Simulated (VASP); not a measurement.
# Zn (Fm-3m) in VASP: a series of runs

Zn is run at these levels: LDA; tasks: single point.

Program: VASP 6.6.1. These are calculated values, not measurements. Logs are shortened: lines on timing, memory, paths and dates and some standing lists are left out, and cuts for length are marked.

### 1 The cell of the first run

Symmetry: Fm-3m, No. 225, cubic system. Conventional cell: a = 3.640 Å, b = 3.640 Å, c = 3.640 Å, α = 90.00°, β = 90.00°, γ = 90.00°. Within 3.4 Å of Zn (site symmetry m-3m) lie 12 Zn at 2.57 Å.

This isn't the form of Zn at room conditions, which is hcp.

### 2 Single point, LDA (12.06 Å³/atom)

Input file INCAR:

```
SYSTEM = Zn
ALGO = Normal
EDIFF = 1E-6
ENCUT = 500
GGA_COMPAT = .False.
ISIF = 2
ISMEAR = -1
LASPH = .True.
LCHARG = .True.
LELF = .True.
LREAL = .False.
LVHAR = .True.
LWAVE = .False.
NBANDS = 12
NELM = 120
PREC = Accurate
SIGMA = 0.1
```

Input file KPOINTS:

```
k-points
0
Gamma
  18 18 18
  0 0 0
```

Input file POSCAR:

```
Zn
1.0
    0.0000000000      1.8200110494      1.8200110494
    1.8200110494      0.0000000000      1.8200110494
    1.8200110494      1.8200110494      0.0000000000
Zn
1
Direct
    0.0000000000      0.0000000000      0.0000000000
```

Potentials or basis: VASP PAW LDA potentials, release 64 (Zn).

Launch:

```console
> cat potpaw_LDA.64/Zn/POTCAR > POTCAR
> mpirun -np 1 vasp_std > vasp.out
```

OUTCAR:

```text
SYSTEM = Zn
   EDIFF = 1E-6
   ENCUT = 500
   ISIF = 2
   ISMEAR = -1
   LASPH = .True.
   LREAL = .False.
   NELM = 120
   PREC = Accurate

 ion  position               nearest neighbor table
   1  0.000  0.000  0.000-

  LATTYP: Found a face centered cubic cell.
 ALAT       =     3.6400220988

  Lattice vectors:

 A1 = (   0.0000000000,   1.8200110494,   1.8200110494)
 A2 = (   1.8200110494,   0.0000000000,   1.8200110494)
 A3 = (   1.8200110494,   1.8200110494,   0.0000000000)

Analysis of symmetry for initial positions (statically):
=====================================================================
 Subroutine PRICEL returns:
 Original cell was already a primitive cell.

 Routine SETGRP: Setting up the symmetry group for a
 face centered cubic supercell.

 Subroutine GETGRP returns: Found 48 space group operations
 (whereof 48 operations were pure point group operations)
 out of a pool of 48 trial point group operations.

The static configuration has the point symmetry O_h .

Analysis of symmetry for dynamics (positions and initial velocities):
=====================================================================
 Subroutine PRICEL returns:
 Original cell was already a primitive cell.

 Routine SETGRP: Setting up the symmetry group for a
 face centered cubic supercell.

 Subroutine GETGRP returns: Found 48 space group operations
 (whereof 48 operations were pure point group operations)
 out of a pool of 48 trial point group operations.

The dynamic configuration has the point symmetry O_h .

 Subroutine INISYM returns: Found 48 space group operations
 (whereof 48 operations are pure point group operations),
 and found     1 'primitive' translations

----------------------------------------------------------------------------------------

                                     Primitive cell

  volume of cell :      12.0574

  direct lattice vectors                    reciprocal lattice vectors
     0.000000000  1.820011049  1.820011049    -0.274723607  0.274723607  0.274723607
     1.820011049  0.000000000  1.820011049     0.274723607 -0.274723607  0.274723607
     1.820011049  1.820011049  0.000000000     0.274723607  0.274723607 -0.274723607

  length of vectors
     2.573884310  2.573884310  2.573884310     0.475835245  0.475835245  0.475835245

  position of ions in fractional coordinates (direct lattice)
     0.000000000  0.000000000  0.000000000

  ion indices of the primitive-cell ions
   primitive index   ion index
                 1           1

----------------------------------------------------------------------------------------

 KPOINTS: k-points

Automatic generation of k-mesh.
 Grid dimensions read from file:
 generate k-points for:   18   18   18

 Generating k-lattice:

  Cartesian coordinates                     Fractional coordinates (reciprocal lattice)
    -0.015262423  0.015262423  0.015262423     0.055555556  0.000000000  0.000000000
     0.015262423 -0.015262423  0.015262423     0.000000000  0.055555556  0.000000000
     0.015262423  0.015262423 -0.015262423     0.000000000  0.000000000  0.055555556

  Length of vectors
     0.026435291  0.026435291  0.026435291

  Shift w.r.t. Gamma in fractional coordinates (k-lattice)
     0.000000000  0.000000000  0.000000000

 Subroutine IBZKPT returns following result:
 ===========================================

 Found    195 irreducible k-points:

 Following reciprocal coordinates:
            Coordinates               Weight
  0.000000  0.000000  0.000000      1.000000
  0.055556  0.000000  0.000000      8.000000
  0.111111  0.000000  0.000000      8.000000
  0.166667  0.000000  0.000000      8.000000
  0.222222  0.000000  0.000000      8.000000
  0.277778  0.000000  0.000000      8.000000
[... 16 lines left out ...]
 -0.277778  0.055556  0.000000     24.000000
 -0.222222  0.055556  0.000000     24.000000
 [... further k-points ...]
   k-points           NKPTS =    195   k-points in BZ     NKDIM =    195   number of bands    NBANDS=     12
   number of dos      NEDOS =    301   number of ions     NIONS =      1
   total plane-waves  NPLWV =   8000
   dimension x,y,z NGX =    20 NGY =   20 NGZ =   20
   dimension x,y,z NGXF=    40 NGYF=   40 NGZF=   40
   ions per type =               1
   NGX,Y,Z   is equivalent  to a cutoff of  12.92, 12.92, 12.92 a.u.
   NGXF,Y,Z  is equivalent  to a cutoff of  25.84, 25.84, 25.84 a.u.
 SYSTEM =  Zn
   PREC   = accura    normal or accurate (medium, high low for compatibility)
   ISTART =      0    job   : 0-new  1-cont  2-samecut
   ICHARG =      2    charge: 1-file 2-atom 10-const
   ISPIN  =      1    spin polarized calculation?
   LNONCOLLINEAR =      F non collinear calculations
   LSORBIT =      F    spin-orbit coupling
   LASPH  =      T    aspherical Exc in radial PAW
   ENCUT  =  500.0 eV  36.75 Ry    6.06 a.u.   4.69  4.69  4.69*2*pi/ulx,y,z
   NELM   =    120;   NELMIN=  2; NELMDL= -5     # of ELM steps
   EDIFF  = 0.1E-05   stopping-criterion for ELM
   LREAL  =      F    real-space projection
   EDIFFG = 0.1E-04   stopping-criterion for IOM
   NSW    =      0    number of steps for IOM
   IBRION =     -1    ionic relax: 0-MD 1-quasi-New 2-CG
   NFREE  =      0    steps in history (QN), initial steepest desc. (CG)
   ISIF   =      2    stress and relaxation
   ISYM   =      2    0-nonsym 1-usesym 2-fastsym
   POTIM  = 0.5000    time-step for ionic-motion
   TEBEG  =    0.0;   TEEND  =   0.0 temperature during run
   PSTRESS=    0.0 pullay stress
   NELECT =      12.0000    total number of electrons
   NUPDOWN=      -1.0000    fix difference up-down
   EMIN   =  10.00;   EMAX   =-10.00  energy-range for DOS
   EFERMI =   0.00;   METHOD = LEGACY
   ISMEAR =    -1;   SIGMA  =   0.10  broadening in eV -4-tet -1-fermi 0-gaus
   EFERMI_NEDOS =   21; number of points for ismear=-14 and -15
   IALGO  =     38    algorithm
   IMIX   =      4    mixing-type and parameters
     AMIX     =   0.40;   BMIX     =  1.00
     AMIX_MAG =   1.60;   BMIX_MAG =  1.00
  volume/ion in A,a.u.               =      12.06        81.37
  Fermi-wavevector in a.u.,A,eV,Ry     =   1.634499  3.088755 36.349130  2.671586
  Thomas-Fermi vector in A             =   2.726128
   LORBIT       =      0    0 simple, 1 ext, 2 COOP (PROOUT), +10 PAW based schemes
   GGA     = CA    functional components
   LHFCALC =     F    Hartree Fock is set to
   AEXX    =    0.0000 exact exchange contribution
   IVDW    =     0    specifies the selected vdW correction
   LEPSILON=     F    determine dielectric tensor
   LRPA    =     F    only Hartree local field effects (RPA)
 non-spin polarized calculation
  energy-cutoff  :      500.00
  volume of cell :       12.06
 maximum number of plane-waves:       331
   NGX =  9   NGY =  9   NGZ =  9

 number of electron      12.0000005 magnetization

 Free energy of the ion-electron system (eV)
  ---------------------------------------------------
  ext. energy  EPLUGINS =         0.00000000
  ---------------------------------------------------
  free energy    TOTEN  =        -1.78234554 eV

  energy without entropy =       -1.77449545  energy(sigma->0) =       -1.77842049

 E-fermi :   4.7956     XC(G=0): -13.1899

 val. band max:        4.7465690012   @ k =  -0.3889   0.1667   0.0556
 cond. band min:       4.8409729930   @ k =   0.4444   0.0000   0.0000
 fundamental gap:      0.0944039917
 Fermi energy:         4.7955749413

 k-point     1 :       0.0000    0.0000    0.0000
  band No.  band energies     occupation
      1      -7.6482      2.00000
      2      -3.7141      2.00000
      3      -3.7141      2.00000
      4      -3.7141      2.00000
      5      -3.1271      2.00000
      6      -3.1271      2.00000
      7      25.5095      0.00000
      8      26.2385      0.00000
      9      26.2385      0.00000
     10      26.2385      0.00000
     11      28.9160      0.00000
     12      28.9160      0.00000

 k-point     2 :       0.0556    0.0000    0.0000
  band No.  band energies     occupation
      1      -7.5386      2.00000
      2      -3.7275      2.00000
      3      -3.6980      2.00000
      4      -3.6980      2.00000
      5      -3.1323      2.00000
      6      -3.1323      2.00000
      7      23.8299      0.00000
      8      25.7168      0.00000
      9      25.8251      0.00000
     10      25.8251      0.00000
     11      29.5168      0.00000
     12      29.5168      0.00000

 k-point     3 :       0.1111    0.0000    0.0000
  band No.  band energies     occupation
      1      -7.2147      2.00000
      2      -3.7607      2.00000
      3      -3.6561      2.00000
      4      -3.6561      2.00000
      5      -3.1421      2.00000
      6      -3.1421      2.00000
      7      20.7398      0.00000
      8      25.0762      0.00000
      9      25.0762      0.00000
     10      25.6088      0.00000
     11      30.8238      0.00000
     12      30.8238      0.00000
[... 286 lines left out ...]
 k-point    23 :      -0.2778    0.0556    0.0000
  band No.  band energies     occupation
      1      -5.1654      2.00000
      2      -3.6390      2.00000
      3      -3.5968      2.00000
      4      -3.4146      2.00000
      5      -3.0416      2.00000
      6      -2.7322      2.00000
      7      11.1025      0.00000
      8      20.7164      0.00000
      9      24.6576      0.00000
     10      25.2028      0.00000
     11      27.6136      0.00000
     12      29.1683      0.00000

 k-point    24 :      -0.2222    0.0556    0.0000
  band No.  band energies     occupation
      1      -5.7241      2.00000
      2      -3.7650      2.00000
      3      -3.5718      2.00000
      4      -3.5674      2.00000
      5      -3.1462      2.00000
      6      -2.9446      2.00000
      7      13.8373      0.00000
      8      21.0179      0.00000
      9      25.3115      0.00000
     10      25.8172      0.00000
     11      28.7246      0.00000
     12      29.5656      0.00000

 [... further k-points ...]

------------------------ aborting loop because EDIFF is reached ----------------------------------------

  FORCE on cell =-STRESS in cart. coord.  units (eV):
  Direction    XX          YY          ZZ          XY          YZ          ZX
  --------------------------------------------------------------------------------------
  -------------------------------------------------------------------------------------
  Total        1.2395999      1.2395999      1.2395999     -0.0000000      0.0000000      0.0000000
  in kB      164.7176127    164.7176127    164.7176127     -0.0000000      0.0000000      0.0000000
  external PRESSURE =     164.7176127 kB  Pullay stress =       0.0000000 kB

 VOLUME and BASIS-vectors are now :
 -----------------------------------------------------------------------------
  energy-cutoff  :      500.00
  volume of cell :       12.06
      direct lattice vectors                 reciprocal lattice vectors
     0.000000000  1.820011049  1.820011049    -0.274723607  0.274723607  0.274723607
     1.820011049  0.000000000  1.820011049     0.274723607 -0.274723607  0.274723607
     1.820011049  1.820011049  0.000000000     0.274723607  0.274723607 -0.274723607

 POSITION                                       TOTAL-FORCE (eV/Angst)
 -----------------------------------------------------------------------------------
      0.00000      0.00000      0.00000         0.000000      0.000000      0.000000
 -----------------------------------------------------------------------------------
    total drift:                                0.000000     -0.000000      0.000000

  FREE ENERGIE OF THE ION-ELECTRON SYSTEM (eV)
  ---------------------------------------------------
  free  energy   TOTEN  =        -1.7823455353 eV

  energy  without entropy=       -1.7744954453  energy(sigma->0) =       -1.77842049
```

Wall time 16 s (1 thread of Intel Xeon 8481C, shared host); peak memory 0.14 GiB.

What came out:

```
Free energy            : -1.7823 eV
Pressure               : 16.5 GPa
Band gap on the k mesh : zero (bands 6 and 7 overlap by 2.79 eV)
```

Levels at points of the mesh, in eV from the Fermi level:
```
           k point  band 4  band 5  band 6  band 7  band 8  band 9
(0.00, 0.00, 0.00)   -8.51   -7.92   -7.92   20.71   21.44   21.44
(0.50, 0.00, 0.00)   -7.50   -7.50   -4.02   -1.05   17.93   17.93
(0.50, 0.50, 0.00)   -7.39   -7.39   -1.72    2.55    9.51    9.51
```

Caveat: the cell stands under pressure.

(Continued in part 2 of 2.)

The gap in the log of VASP goes by the Fermi energy; the results here count the filled bands.